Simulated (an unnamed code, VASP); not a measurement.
## KHf3O2 in VASP and in the unnamed code

```xyz
6
Lattice="3.5066 0.0000 0.0000 0.0000 3.5066 0.0000 0.0000 0.0000 11.1037" Properties=species:S:1:pos:R:3 pbc="T T T"
K     0.0000    0.0000    0.0000
Hf    1.7533    1.7533    1.9844
Hf    1.7533    1.7533    5.5518
Hf    1.7533    1.7533    9.1192
O     0.0000    0.0000    3.7024
O     0.0000    0.0000    7.4012
```

Change from the starting cell: species swapped into the Pr3MgAl2 type (P4/mmm, No. 123).

Alike in both runs: task relaxation of cell and atoms; functional PBE; k mesh 6 × 6 × 2; occupations gaussian, width 0.1 eV; no spin polarisation.

```csv
,VASP,unnamed code
version,VASP 6.6.1,unnamed code
potentials or method,"VASP PAW PBE potentials, release 64 (K_sv, Hf_pv, O), cutoff 600 eV","scalar-relativistic, plane waves, PAW"
valence electrons in the cell,51,99
```

The unnamed code gave:

```
gap on the k mesh at the Fermi level, each at its own relaxed structure (eV) : none
relaxed volume (Å³/atom)                                                     : 19.08
relaxed cell length with the largest relative difference (Å)                 : 3.029
```

Task: Which values does VASP return?

Result: gap on the k mesh at the Fermi level, each at its own relaxed structure (eV): none; relaxed volume (Å³/atom): 19.01; relaxed cell length with the largest relative difference (Å): 3.023.

A gap of «none» marks a metal or a gap that the smearing closes. VASP's potentials hold 51 valence electrons a cell and the unnamed code's 99, so a difference there can come from the potentials and not from the codes.

Spin-orbit coupling is off throughout. Noted on VASP's run: the volume moved by over 15 %.

How long it took:

|  | VASP | unnamed code |
| --- | --- | --- |
| wall time | not given | 6.3 min |
| run on | 1 core | 1 thread |
| processor | Intel Xeon 6975P-C (Granite Rapids) | Intel Xeon Platinum 8259CL (Skylake/Cascade Lake) |
| launch command | `mpirun -np 1 vasp_std > vasp.out` | `dft run input.yaml --threads 1 --pin off --max-ram 2560MiB --backend cpu --events-out ev --progress --plain --runs-dir out` |

Each run was timed once on a shared host, so it is rough. The unnamed code's time covers its whole relaxation, of 17 steps. The unnamed code was a development build.
